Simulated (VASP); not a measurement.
Input of a VASP 6.6.1 run:

File INCAR:

```
ALGO = Normal
EDIFF = 1E-7
EDIFFG = -0.03
ENCUT = 500
GGA = PS
GGA_COMPAT = False
IBRION = 2
ISIF = 3
ISMEAR = -1
LASPH = True
LCHARG = False
LREAL = False
LWAVE = False
NELM = 120
NELMIN = 4
NSW = 80
PREC = Accurate
SIGMA = 0.05
```

File KPOINTS:

```
k-points
0
Gamma
  9 9 9
```

POSCAR

```
Y
1.0
    0.0000000000      2.4875994173      2.4875994173
    2.4875994173      0.0000000000      2.4875994173
    2.4875994173      2.4875994173      0.0000000000
Y
1
Direct
    0.0000000000      0.0000000000      0.0000000000
```

Potentials or basis: VASP PAW PBE potentials, release 64 (Y_sv).

The run is started by

```console
$ cat potpaw_PBE.64/Y_sv/POTCAR > POTCAR
$ mpirun -np 1 vasp_std > vasp.out
```

(1) Estimate the band gap on the k mesh.

Answers

(1) zero (an odd number of electrons rules out a gap without spin polarisation).

The PBEsol cell relaxation behind this took 17 s of wall time on one MPI rank of Intel Xeon 8481C. The host was shared with other jobs, which can slow a run.
